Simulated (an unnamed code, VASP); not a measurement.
HfW: VASP beside the unnamed code

Contents of INCAR:

```
ALGO = Fast ; EDIFF = 1E-7
EDIFFG = -0.01 ; ENCUT = 600
GGA = PE ; IBRION = 2
ISIF = 3 ; ISMEAR = 0
LASPH = T ; LCHARG = F
LREAL = F ; LWAVE = F
NELM = 100 ; NSW = 100
PREC = Accurate ; SIGMA = 0.1
```

Contents of KPOINTS:

```
k-points
0
Gamma
  16 16 16
```

File POSCAR:

```
HfW
1.0
    0.0000000000      3.0732888086      3.0732888086
    3.0732888086      0.0000000000      3.0732888086
    3.0732888086      3.0732888086      0.0000000000
Hf W
1 1
Direct
    0.2500000000      0.2500000000      0.2500000000
    0.0000000000      0.0000000000      0.0000000000
```

Input for the unnamed code:

```yaml
crystal:
  lattice:
    - [0.0, 3.0732888086, 3.0732888086]
    - [3.0732888086, 0.0, 3.0732888086]
    - [3.0732888086, 3.0732888086, 0.0]
  atoms:
    - { symbol: Hf, position: [0.25, 0.25, 0.25] }
    - { symbol: W, position: [0.0, 0.0, 0.0] }
basis:
  ecutwfc: 420
kpoints:
  mp_grid: { grid: [16, 16, 16] }
hamiltonian:
  xc: pbe
scf:
  occupations: { method: gaussian, width: 0.1 }
output:
  forces: true
  stress: true
  eigenvalues: true
  write_density: true
  write_potential: true
  elf: true
  volumetric_format: npy
relax:
  adjacent_minimum: "off"
  f_tol: 0.01
  max_steps: 80
  cell: { stress_tol: 0.05 }
```

Alike in both runs: task relaxation of cell and atoms; functional PBE; k mesh 16 × 16 × 16; occupations gaussian, width 0.1 eV; no spin polarisation.

|  | VASP | unnamed code |
| --- | --- | --- |
| version | VASP 6.6.1 | unnamed code |
| potentials or method | VASP PAW PBE potentials, release 64 (Hf_pv, W_sv) | scalar-relativistic, plane waves, PAW |
| plane-wave cutoff (eV) | 600 | 420 |
| valence electrons in the cell | 24 | 40 |

|  | VASP | unnamed code | unnamed code less VASP |
| --- | --- | --- | --- |
| gap on the k mesh at the Fermi level, each at its own relaxed structure (eV) | none | none | - |
| relaxed volume (Å³/atom) | 28.93 | 29.03 | +0.098 |
| relaxed length of the cell vector where the two differ most in proportion (Å) | 4.341 | 4.346 | +0.0049 |

A gap of «none» marks a metal or a gap that the smearing closes. VASP's potentials hold 24 valence electrons a cell and the unnamed code's 40, so a difference there can come from the potentials and not from the codes.

Spin-orbit coupling is off throughout.

Cost of the runs:

|  | VASP | unnamed code |
| --- | --- | --- |
| wall time | not given | 47 s |
| run on | 1 core | 1 thread |
| processor | Intel Xeon 8259CL | Arm Neoverse V1 |
| launch command | `mpirun -np 1 vasp_std > vasp.out` | `dft run input.yaml --threads 1 --pin off --max-ram 2048MiB --backend cpu --events-out ev --progress --plain --runs-dir out` |

Each run was timed once on a host shared with other jobs, which can slow it. The unnamed code's time covers its whole relaxation, of 2 steps. The unnamed code was a development build. These times show the scale of the cost.
